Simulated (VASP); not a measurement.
# Hf3H4 (P4/mmm) in VASP: relaxation of cell and atoms with PBE

Aim: the relaxation of cell and atoms of Hf3H4 with PBE.

All numbers are computed with VASP 6.6.1; they aren't measurements. Logs are shortened: lines on timing, memory, paths and dates and some standing lists are left out, and cuts for length are marked.

## Step 1: The cell of the first run

Symmetry: P4/mmm, No. 123, tetragonal system. Conventional cell: a = 3.410 Å, b = 3.410 Å, c = 7.574 Å, α = 90.00°, β = 90.00°, γ = 90.00°. Hf (site symmetry 4mm) has 2 Hf at 2.46 to 2.66 Å and 8 H at 3.09 Å within 3.2 Å. Within 2.5 Å of Hf (site symmetry 4/mmm) lie 8 H at 1.87 Å and 2 Hf at 2.46 Å. Within 1.9 Å of H (site symmetry m2m) lie 4 H at 1.34 to 1.89 Å and 2 Hf at 1.87 Å.

The cell was generated, and may not be a known phase.

## Step 2: Relaxation of cell and atoms, PBE

File INCAR:

```
SYSTEM = Hf3H4
ALGO = Normal ; EDIFF = 1E-7
EDIFFG = -0.08 ; ENCUT = 500
GGA = PE ; GGA_COMPAT = .FALSE.
IBRION = 2 ; ISIF = 3
ISMEAR = 0 ; LASPH = .TRUE.
LCHARG = .FALSE. ; LREAL = .FALSE.
LWAVE = .FALSE. ; NELM = 120
NELMIN = 4 ; NSW = 36
PREC = Accurate ; SIGMA = 0.2
```

File KPOINTS:

```
k-points
0
G
  5 5 2
  0 0 0
```

File POSCAR:

```
Hf3H4
1.0
    3.4100478400      0.0000000000      0.0000000000
    0.0000000000      3.4100478400      0.0000000000
    0.0000000000      0.0000000000      7.5741729800
Hf H
3 4
Direct
    0.0000000000      0.0000000000      0.1755741700
    0.0000000000      0.0000000000      0.8244258300
    0.0000000000      0.0000000000      0.5000000000
    0.7774381900      0.5000000000      0.5000000000
    0.2225618100      0.5000000000      0.5000000000
    0.5000000000      0.7774381900      0.5000000000
    0.5000000000      0.2225618100      0.5000000000
```

Potentials or basis: VASP PAW PBE potentials, release 64 (Hf_pv, H).

Started as:

```sh
cat potpaw_PBE.64/Hf_pv/POTCAR potpaw_PBE.64/H/POTCAR > POTCAR
mpirun -np 1 vasp_std > vasp.out
```

OUTCAR:

```text
SYSTEM = Hf3H4
   EDIFF = 1E-7
   EDIFFG = -0.08
   ENCUT = 500
   GGA = PE
   IBRION = 2
   ISIF = 3
   ISMEAR = 0
   LASPH = .TRUE.
   LREAL = .FALSE.
   NELM = 120
   NELMIN = 4
   NSW = 36
   PREC = Accurate

 ion  position               nearest neighbor table
   1  0.000  0.000  0.176-   3 2.46   2 2.66
   2  0.000  0.000  0.824-   3 2.46   1 2.66
   3  0.000  0.000  0.500-   4 1.87   5 1.87   6 1.87   7 1.87   4 1.87   5 1.87   6 1.87   7 1.87
                             1 2.46   2 2.46
   4  0.777  0.500  0.500-   3 1.87   3 1.87
   5  0.223  0.500  0.500-   3 1.87   3 1.87
   6  0.500  0.777  0.500-   3 1.87   3 1.87
   7  0.500  0.223  0.500-   3 1.87   3 1.87

  LATTYP: Found a simple tetragonal cell.
 ALAT       =     3.4100478400
 C/A-ratio  =     2.2211339358

  Lattice vectors:

 A1 = (   3.4100478400,   0.0000000000,   0.0000000000)
 A2 = (   0.0000000000,   3.4100478400,   0.0000000000)
 A3 = (   0.0000000000,   0.0000000000,   7.5741729800)

Analysis of symmetry for initial positions (statically):
=====================================================================
 Subroutine PRICEL returns:
 Original cell was already a primitive cell.

 Routine SETGRP: Setting up the symmetry group for a
 simple tetragonal supercell.

 Subroutine GETGRP returns: Found 16 space group operations
 (whereof 16 operations were pure point group operations)
 out of a pool of 16 trial point group operations.

The static configuration has the point symmetry D_4h.

Analysis of symmetry for dynamics (positions and initial velocities):
=====================================================================
 Subroutine PRICEL returns:
 Original cell was already a primitive cell.

 Routine SETGRP: Setting up the symmetry group for a
 simple tetragonal supercell.

 Subroutine GETGRP returns: Found 16 space group operations
 (whereof 16 operations were pure point group operations)
 out of a pool of 16 trial point group operations.

The dynamic configuration has the point symmetry D_4h.

 Subroutine INISYM returns: Found 16 space group operations
 (whereof 16 operations are pure point group operations),
 and found     1 'primitive' translations

----------------------------------------------------------------------------------------

                                     Primitive cell

  volume of cell :      88.0757

  direct lattice vectors                    reciprocal lattice vectors
     3.410047840  0.000000000  0.000000000     0.293251018  0.000000000  0.000000000
     0.000000000  3.410047840  0.000000000     0.000000000  0.293251018  0.000000000
     0.000000000  0.000000000  7.574172980     0.000000000  0.000000000  0.132027616

  length of vectors
     3.410047840  3.410047840  7.574172980     0.293251018  0.293251018  0.132027616

  position of ions in fractional coordinates (direct lattice)
     0.000000000  0.000000000  0.175574170
     0.000000000  0.000000000  0.824425830
     0.000000000  0.000000000  0.500000000
     0.777438190  0.500000000  0.500000000
     0.222561810  0.500000000  0.500000000
     0.500000000  0.777438190  0.500000000
     0.500000000  0.222561810  0.500000000

  ion indices of the primitive-cell ions
   primitive index   ion index
                 1           1
                 2           2
                 3           3
                 4           4
                 5           5
                 6           6
                 7           7

----------------------------------------------------------------------------------------

 KPOINTS: k-points

Automatic generation of k-mesh.
 Grid dimensions read from file:
 generate k-points for:    5    5    2

 Generating k-lattice:

  Cartesian coordinates                     Fractional coordinates (reciprocal lattice)
     0.058650204  0.000000000  0.000000000     0.200000000  0.000000000  0.000000000
     0.000000000  0.058650204  0.000000000     0.000000000  0.200000000  0.000000000
     0.000000000  0.000000000  0.066013808     0.000000000  0.000000000  0.500000000

  Length of vectors
     0.058650204  0.058650204  0.066013808

  Shift w.r.t. Gamma in fractional coordinates (k-lattice)
     0.000000000  0.000000000  0.000000000

 Subroutine IBZKPT returns following result:
 ===========================================

 Found     12 irreducible k-points:

 Following reciprocal coordinates:
            Coordinates               Weight
  0.000000  0.000000  0.000000      1.000000
  0.200000  0.000000  0.000000      4.000000
  0.400000  0.000000  0.000000      4.000000
  0.200000  0.200000  0.000000      4.000000
  0.400000  0.200000  0.000000      8.000000
  0.400000  0.400000  0.000000      4.000000
  0.000000  0.000000  0.500000      1.000000
  0.200000  0.000000  0.500000      4.000000
  0.400000  0.000000  0.500000      4.000000
  0.200000  0.200000  0.500000      4.000000
  0.400000  0.200000  0.500000      8.000000
  0.400000  0.400000  0.500000      4.000000
   k-points           NKPTS =     12   k-points in BZ     NKDIM =     12   number of bands    NBANDS=     21
   number of dos      NEDOS =    301   number of ions     NIONS =      7
   total plane-waves  NPLWV =  43904
   dimension x,y,z NGX =    28 NGY =   28 NGZ =   56
   dimension x,y,z NGXF=    56 NGYF=   56 NGZF=  112
   ions per type =               3   4
   NGX,Y,Z   is equivalent  to a cutoff of  13.65, 13.65, 12.29 a.u.
   NGXF,Y,Z  is equivalent  to a cutoff of  27.30, 27.30, 24.58 a.u.
 SYSTEM =  Hf3H4
   PREC   = accura    normal or accurate (medium, high low for compatibility)
   ISTART =      0    job   : 0-new  1-cont  2-samecut
   ICHARG =      2    charge: 1-file 2-atom 10-const
   ISPIN  =      1    spin polarized calculation?
   LNONCOLLINEAR =      F non collinear calculations
   LSORBIT =      F    spin-orbit coupling
   LASPH  =      T    aspherical Exc in radial PAW
   ENCUT  =  500.0 eV  36.75 Ry    6.06 a.u.   6.22  6.22 13.81*2*pi/ulx,y,z
   NELM   =    120;   NELMIN=  4; NELMDL= -5     # of ELM steps
   EDIFF  = 0.1E-06   stopping-criterion for ELM
   LREAL  =      F    real-space projection
   EDIFFG = -.8E-01   stopping-criterion for IOM
   NSW    =     36    number of steps for IOM
   IBRION =      2    ionic relax: 0-MD 1-quasi-New 2-CG
   NFREE  =      1    steps in history (QN), initial steepest desc. (CG)
   ISIF   =      3    stress and relaxation
   ISYM   =      2    0-nonsym 1-usesym 2-fastsym
   POTIM  = 0.5000    time-step for ionic-motion
   TEBEG  =    0.0;   TEEND  =   0.0 temperature during run
   PSTRESS=    0.0 pullay stress
   NELECT =      34.0000    total number of electrons
   NUPDOWN=      -1.0000    fix difference up-down
   EMIN   =  10.00;   EMAX   =-10.00  energy-range for DOS
   EFERMI =   0.00;   METHOD = LEGACY
   ISMEAR =     0;   SIGMA  =   0.20  broadening in eV -4-tet -1-fermi 0-gaus
   EFERMI_NEDOS =   21; number of points for ismear=-14 and -15
   IALGO  =     38    algorithm
   IMIX   =      4    mixing-type and parameters
     AMIX     =   0.40;   BMIX     =  1.00
     AMIX_MAG =   1.60;   BMIX_MAG =  1.00
  volume/ion in A,a.u.               =      12.58        84.91
  Fermi-wavevector in a.u.,A,eV,Ry     =   1.192017  2.252585 19.332577  1.420904
  Thomas-Fermi vector in A             =   2.328065
   LORBIT       =      0    0 simple, 1 ext, 2 COOP (PROOUT), +10 PAW based schemes
   GGA     = PE    functional components
   LHFCALC =     F    Hartree Fock is set to
   AEXX    =    0.0000 exact exchange contribution
   IVDW    =     0    specifies the selected vdW correction
   LEPSILON=     F    determine dielectric tensor
   LRPA    =     F    only Hartree local field effects (RPA)
 conjugate gradient relaxation of ions
 non-spin polarized calculation
 Gauss-broadening in eV      SIGMA  =   0.20
  energy-cutoff  :      500.00
  volume of cell :       88.08
 maximum number of plane-waves:      2256
 NGX is ok and might be reduce to    28

--------------------------------------- Ionic step        1  -------------------------------------------

 number of electron      34.0000004 magnetization

 Free energy of the ion-electron system (eV)
  ---------------------------------------------------
  ext. energy  EPLUGINS =         0.00000000
  ---------------------------------------------------
  free energy    TOTEN  =       -35.93229721 eV

  energy without entropy =      -35.84918535  energy(sigma->0) =      -35.89074128

 E-fermi :   3.4293     XC(G=0): -10.4341

 val. band max:        3.3577698430   @ k =   0.4000   0.4000   0.5000
 cond. band min:       3.4711201891   @ k =   0.2000   0.0000   0.5000
 fundamental gap:      0.1133503461
 Fermi energy:         3.4292854746

 k-point     1 :       0.0000    0.0000    0.0000
  band No.  band energies     occupation
      1     -28.0436      2.00000
      2     -27.9925      2.00000
      3     -27.4079      2.00000
      4     -27.4079      2.00000
      5     -27.2845      2.00000
      6     -27.2845      2.00000
[... 13 lines left out ...]
     20       4.3478      0.00000
     21       5.2363      0.00000
[... 489 lines left out ...]
 POSITION                                       TOTAL-FORCE (eV/Angst)
 -----------------------------------------------------------------------------------
      0.00000      3.45374      1.33405        -0.000000      0.000000      0.123968
      0.00000      0.00000      7.23379        -0.000000     -0.000000     -0.123968
      0.00000      0.00000      4.28392        -0.000000      0.000000     -0.000000
      2.60352      1.72687      4.28392        -0.069661      0.000000      0.000000
      0.85022      1.72687      4.28392         0.069661      0.000000     -0.000000
      1.72687      2.60352      4.28392        -0.000000     -0.069661      0.000000
      1.72687      0.85022      4.28392        -0.000000      0.069661     -0.000000
 -----------------------------------------------------------------------------------
    total drift:                               -0.000000      0.000000      0.000000

  FREE ENERGIE OF THE ION-ELECTRON SYSTEM (eV)
  ---------------------------------------------------
  free  energy   TOTEN  =       -37.5250723275 eV

  energy  without entropy=      -37.4125697142  energy(sigma->0) =      -37.46882102

--------------------------------------- Ionic step        7  -------------------------------------------

 number of electron      33.9999988 magnetization

 Free energy of the ion-electron system (eV)
  ---------------------------------------------------
  ext. energy  EPLUGINS =         0.00000000
  ---------------------------------------------------
  free energy    TOTEN  =       -37.52898745 eV

  energy without entropy =      -37.41241798  energy(sigma->0) =      -37.47070272

 E-fermi :   2.5766     XC(G=0):  -9.7917

 val. band max:        2.5725697623   @ k =   0.2000   0.0000   0.0000
 cond. band min:       2.6493470064   @ k =   0.2000   0.2000   0.5000
 fundamental gap:      0.0767772441
 Fermi energy:         2.5766011069

 k-point     1 :       0.0000    0.0000    0.0000
  band No.  band energies     occupation
      1     -28.8088      2.00000
      2     -28.4836      2.00000
      3     -28.4836      2.00000
      4     -28.3871      2.00000
      5     -28.3871      2.00000
      6     -28.1258      2.00000
[... 13 lines left out ...]
     20       3.3846      0.00000
     21       4.1905      0.00000
[... 284 lines left out ...]
 POSITION                                       TOTAL-FORCE (eV/Angst)
 -----------------------------------------------------------------------------------
      0.00000      0.00000      1.34510         0.000000      0.000000      0.017696
      0.00000      3.46583      7.25045        -0.000000     -0.000000     -0.017696
      0.00000      0.00000      4.29778         0.000000      0.000000      0.000000
      2.60335      1.73292      4.29778         0.016476     -0.000000      0.000000
      0.86249      1.73292      4.29778        -0.016476      0.000000      0.000000
      1.73292      2.60335      4.29778        -0.000000      0.016476      0.000000
      1.73292      0.86249      4.29778         0.000000     -0.016476     -0.000000
 -----------------------------------------------------------------------------------
    total drift:                               -0.000000      0.000000      0.000000

  FREE ENERGIE OF THE ION-ELECTRON SYSTEM (eV)
  ---------------------------------------------------
  free  energy   TOTEN  =       -37.5289874456 eV

  energy  without entropy=      -37.4124179845  energy(sigma->0) =      -37.47070272

 reached required accuracy - stopping structural energy minimisation
```

It took 3.2 min on 1 thread of Intel Xeon 8481C, shared host; peak memory 0.21 GiB.

Results:

```
Free energy                           : -37.5290 eV
Relaxed volume                        : 14.75 Å³/atom
Relaxed cell                          : a = 3.466 Å, b = 3.466 Å, c = 8.596 Å, α = 90.00°, β = 90.00°, γ = 90.00°
Space group after relaxing (to 0.1 Å) : P4/mmm (No. 123)
Energy gained by relaxing             : 228.1 meV/atom
Ionic steps                           : 7
Pressure after relaxing               : -0.1 GPa
Largest force after relaxing          : 0.018 eV/Å
Band gap on the k mesh                : zero (bands 17 and 18 overlap by 0.62 eV)
```

Forces on the atoms (eV/Å):
```
Hf   0.000  0.000  0.018
Hf   0.000  0.000 -0.018
Hf   0.000  0.000  0.000
H    0.016  0.000  0.000
H   -0.016  0.000  0.000
H    0.000  0.016  0.000
H    0.000 -0.016  0.000
```

The path:
```tsv
step	energy change (eV)	largest force (eV/Å)	pressure (GPa)	volume (Å³)
1	0.0000	2.9659	16.38	88.08
2	-1.5414	0.3839	-1.03	105.11
3	-1.5420	0.3922	-0.67	104.48
4	-1.5713	0.2947	-0.20	103.64
5	-1.5927	0.1335	0.77	102.10
6	-1.5928	0.1240	0.70	102.20
7	-1.5967	0.0177	-0.08	103.25
```

Final structure:
```
CELL_PARAMETERS angstrom
3.46583 0.00000 0.00000
0.00000 3.46583 0.00000
0.00000 0.00000 8.59556
ATOMIC_POSITIONS crystal
Hf 0.00000 0.00000 0.15649
Hf 0.00000 0.00000 0.84351
Hf 0.00000 0.00000 0.50000
H 0.75115 0.50000 0.50000
H 0.24885 0.50000 0.50000
H 0.50000 0.75115 0.50000
H 0.50000 0.24885 0.50000
```

Levels at points of the mesh, in eV from the Fermi level:
```csv
k point,band 14,band 15,band 16,band 17,band 18,band 19,band 20,band 21
"(0.00, 0.00, 0.00)",-1.50,-0.63,0.17,0.19,0.19,0.76,0.81,1.61
"(0.00, 0.00, 0.50)",-0.69,-0.56,-0.45,0.23,0.23,0.25,0.36,1.03
```

Caveat: the k points lie up to 0.37 Å⁻¹ apart in the final cell, too coarse for converged energies and pressures of a metal; the volume moved by over 15 % at a fixed basis, so the end points are rough; spin-orbit coupling is left out, which moves the levels of the heavy elements.

The gap in the log of VASP goes by the Fermi energy; the results here count the filled bands.